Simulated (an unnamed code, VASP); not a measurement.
# One calculation of AlIn2As3, two programs

File INCAR:

```
PREC = Accurate
ENCUT = 600
EDIFF = 1E-6
ISMEAR = 0
SIGMA = 0.1
LREAL = False
LASPH = True
NELM = 80
ALGO = Normal
ISIF = 3
LWAVE = False
LCHARG = False
GGA = PE
IBRION = 2
NSW = 90
EDIFFG = -0.04
```

Contents of KPOINTS:

```
regular mesh
0
Gamma
  6 6 1
```

POSCAR

```
AlIn2As3
1.0
    4.0156520000      0.0000000000      0.0000000000
   -2.0078260000      3.4776566400      0.0000000000
    0.0000000000      0.0000000000     19.7987818600
Al In As
2 4 6
Direct
    0.3333333300      0.6666666700      0.6668943300
    0.6666666700      0.3333333300      0.1668943300
    0.3333333300      0.6666666700      0.0002276700
    0.3333333300      0.6666666700      0.3335610000
    0.6666666700      0.3333333300      0.5002276700
    0.6666666700      0.3333333300      0.8335610000
    0.3333333300      0.6666666700      0.1251056700
    0.3333333300      0.6666666700      0.4584390000
    0.3333333300      0.6666666700      0.7917723400
    0.6666666700      0.3333333300      0.2917723400
    0.6666666700      0.3333333300      0.6251056700
    0.6666666700      0.3333333300      0.9584390000
```

Input for the unnamed code:

```yaml
crystal:
  lattice:
    - [4.015652, 0.0, 0.0]
    - [-2.007826, 3.47765664, 0.0]
    - [0.0, 0.0, 19.79878186]
  atoms:
    - { symbol: Al, position: [0.33333333, 0.66666667, 0.66689433] }
    - { symbol: Al, position: [0.66666667, 0.33333333, 0.16689433] }
    - { symbol: In, position: [0.33333333, 0.66666667, 0.00022767] }
    - { symbol: In, position: [0.33333333, 0.66666667, 0.333561] }
    - { symbol: In, position: [0.66666667, 0.33333333, 0.50022767] }
    - { symbol: In, position: [0.66666667, 0.33333333, 0.833561] }
    - { symbol: As, position: [0.33333333, 0.66666667, 0.12510567] }
    - { symbol: As, position: [0.33333333, 0.66666667, 0.458439] }
    - { symbol: As, position: [0.33333333, 0.66666667, 0.79177234] }
    - { symbol: As, position: [0.66666667, 0.33333333, 0.29177234] }
    - { symbol: As, position: [0.66666667, 0.33333333, 0.62510567] }
    - { symbol: As, position: [0.66666667, 0.33333333, 0.958439] }
basis:
  ecutwfc: 420
kpoints:
  mp_grid: { grid: [6, 6, 1] }
hamiltonian:
  xc: pbe
scf:
  occupations: { method: gaussian, width: 0.1 }
  lower_state_search: "off"
output:
  forces: true
  stress: true
  eigenvalues: true
relax:
  adjacent_minimum: "off"
  f_tol: 0.04
  max_steps: 70
  cell: { stress_tol: 0.4 }
```

Alike in both runs: task relaxation of cell and atoms; functional PBE; k mesh 6 × 6 × 1; occupations gaussian, width 0.1 eV; no spin polarisation.

|  | VASP | unnamed code |
| --- | --- | --- |
| version | VASP 6.6.1 | unnamed code |
| potentials or method | VASP PAW PBE potentials, release 64 (Al, In_d, As), cutoff 600 eV | scalar-relativistic, plane waves, PAW |
| valence electrons in the cell | 88 | 148 |

The unnamed code gave:

- gap on the k mesh at the Fermi level, each at its own relaxed structure (eV): none
- relaxed volume (Å³/atom): 27.42
- relaxed cell length with the largest relative difference (Å): 4.252

Q: What did VASP give for the same quantities?

A: gap on the k mesh at the Fermi level, each at its own relaxed structure (eV): none; relaxed volume (Å³/atom): 27.45; relaxed cell length with the largest relative difference (Å): 4.253.

A gap of «none» marks a metal or a gap that the smearing closes. VASP's potentials hold 88 valence electrons a cell and the unnamed code's 148, so a difference there can come from the potentials and not from the codes.

Noted on VASP's run: the volume moved by over 15 %.

Run times:

- unnamed code: 108 s of wall time on 1 thread of an Intel Xeon at 2.7 GHz, started by `dft run input.yaml --threads 1 --pin off --max-ram 2560MiB --backend cpu --events-out ev --progress --plain --runs-dir out`.

Each time is that of a single run on a shared host, so it is rough. The unnamed code's time covers its whole relaxation, of 5 steps. The unnamed code was a development build.
